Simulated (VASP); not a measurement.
# Cd: single point with PBE

Cd:

```
CELL_PARAMETERS angstrom
3.09307 0.00000 0.00000
-1.54653 2.67868 0.00000
0.00000 0.00000 10.43074
ATOMIC_POSITIONS crystal
Cd 0.66667 0.33333 0.75000
Cd 0.00000 0.00000 0.50000
Cd 0.33333 0.66667 0.25000
Cd 0.00000 0.00000 0.00000
```

| Property | Result |
| --- | --- |
| Program | VASP 6.6.1 |
| Task | single point |
| Functional | PBE |
| Potentials or basis | VASP PAW PBE potentials, release 64 (Cd) |
| Cutoff | 520 eV |
| k mesh | 10 × 10 × 3 |
| Occupations | fermi-dirac, width 0.05 eV |
| Spin | no spin polarisation |

```json
{"Pressure": "3.0 GPa", "Band gap on the k mesh": "zero (bands 24 and 25 overlap by 2.57 eV)"}
```

Stress tensor (GPa, compression positive):
```
3.04 0.00 0.00
0.00 3.04 0.00
0.00 0.00 2.87
```

Levels at points of the mesh, in eV from the Fermi level:
```
           k point  band 20  band 21  band 22  band 23  band 24  band 25  band 26  band 27  band 28  band 29
(0.00, 0.00, 0.00)    -8.62    -8.62    -7.41    -7.39    -2.78    -1.95     5.44     5.44    12.85    12.85
(0.50, 0.00, 0.00)    -8.49    -2.83    -2.67    -1.83    -1.79    -0.61    -0.50     2.70     3.26     3.46
```

Run time: 88 s on 1 thread of Intel Xeon 8259CL, with other jobs on the host, peak memory 0.22 GiB.
